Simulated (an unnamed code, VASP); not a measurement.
# CuO: VASP beside the unnamed code

File POSCAR:

```
CuO
1.0
    0.0000000000      2.3272527300      2.3272527300
    2.3272527300      0.0000000000      2.3272527300
    2.3272527300      2.3272527300      0.0000000000
Cu O
1 1
Direct
    0.0000000000      0.0000000000      0.0000000000
    0.2500000000      0.2500000000      0.2500000000
```

File INCAR.step1:

```
SYSTEM = CuO
PREC = Accurate
ENCUT = 900
ISMEAR = -1
SIGMA = 0.05
LREAL = .FALSE.
LASPH = .TRUE.
NELM = 200
LMAXMIX = 4
LDAU = .TRUE.
LDAUTYPE = 2
LDAUL = 2 -1
LDAUU = 4.5 0
LDAUJ = 0 0
NBANDS = 20
GGA = PE
ALGO = Normal
EDIFF = 1E-5
LWAVE = .TRUE.
LCHARG = .FALSE.
GGA_COMPAT = .FALSE.
```

INCAR.step2

```
SYSTEM = CuO
PREC = Accurate
ENCUT = 900
EDIFF = 1E-6
ISMEAR = -1
SIGMA = 0.05
LREAL = .FALSE.
LASPH = .TRUE.
NELM = 200
ALGO = Normal
ISIF = 2
LWAVE = .FALSE.
LCHARG = .FALSE.
LMAXMIX = 4
LDAU = .TRUE.
LDAUTYPE = 2
LDAUL = 2 -1
LDAUU = 4.5 0
LDAUJ = 0 0
LDAUPRINT = 1
METAGGA = R2SCAN
LMIXTAU = .TRUE.
NBANDS = 20
ISTART = 1
GGA_COMPAT = .FALSE.
```

Contents of KPOINTS:

```
Automatic mesh
0
G
  10 10 10
  0 0 0
```

Contents of input.yaml:

```yaml
crystal:
  lattice:
    - [0.0, 2.32725273, 2.32725273]
    - [2.32725273, 0.0, 2.32725273]
    - [2.32725273, 2.32725273, 0.0]
  atoms:
    - { symbol: Cu, position: [0.0, 0.0, 0.0] }
    - { symbol: O, position: [0.25, 0.25, 0.25] }
hamiltonian:
  xc: r2scan
  pseudopotentials: { kind: paw }
  hubbard: { sites: [{ species: Cu, l: d, u_eff: 4.5 }] }
kpoints:
  mp_grid: { grid: [10, 10, 10] }
  band_path:
    path:
      - [[0.0, 0.0, 0.0], [0.5, 0.0, 0.5], [0.5, 0.25, 0.75], [0.375, 0.375, 0.75], [0.0, 0.0, 0.0], [0.5, 0.5, 0.5], [0.625, 0.25, 0.625], [0.5, 0.25, 0.75], [0.5, 0.5, 0.5], [0.375, 0.375, 0.75]]
      - [[0.625, 0.25, 0.625], [0.5, 0.0, 0.5]]
    npoints: 14
scf:
  occupations: { method: fermi_dirac, width: 0.05 }
  n_extra_bands: 6
output:
  forces: true
  stress: true
  eigenvalues: true
  fatbands: false
```

Alike in both runs: functional r2SCAN; k mesh 10 × 10 × 10; occupations fermi-dirac, width 0.05 eV; no spin polarisation; Hubbard terms Cu d U = 4.5 eV.

|  | VASP | unnamed code |
| --- | --- | --- |
| version | VASP 6.6.1 | unnamed code |
| potentials or method | VASP PAW PBE potentials, release 64 (Cu_sv_GW, O) | unnamed-code PAW |
| plane-wave cutoff (eV) | 900 | 500 |
| valence electrons in the cell | 25 | 25 |
| task | single point | band structure |

The unnamed code gave:

| Property | Result |
| --- | --- |
| gap on the k mesh at the Fermi level (eV) | none |
| pressure (GPa) | -12.5 |

Task: Estimate VASP's values.

Result: gap on the k mesh at the Fermi level (eV): none; pressure (GPa): -14.9.

VASP's potentials were made for PBE, not for r2SCAN. The programs project onto different local orbitals, so the same U acts differently, and such runs can settle in different states. A gap of «none» marks a metal or a gap that the smearing closes.

How long it took:

|  | VASP | unnamed code |
| --- | --- | --- |
| wall time | not given | 6.3 s |
| run on | 1 core | 2 threads |
| processor | Intel Xeon Platinum 8488C (Sapphire Rapids) | Arm Neoverse V1 |
| launch command | `mpirun -np 1 vasp_std > vasp.out` | `dft run input.yaml --threads 2 --pin off --max-ram 5632MiB --backend cpu --events-out ev --progress --plain --runs-dir out` |

Each run was timed once on a host shared with other jobs, which can slow it. A run may also have computed things that aren't shown. The unnamed code was a development build. These times show the scale of the cost.
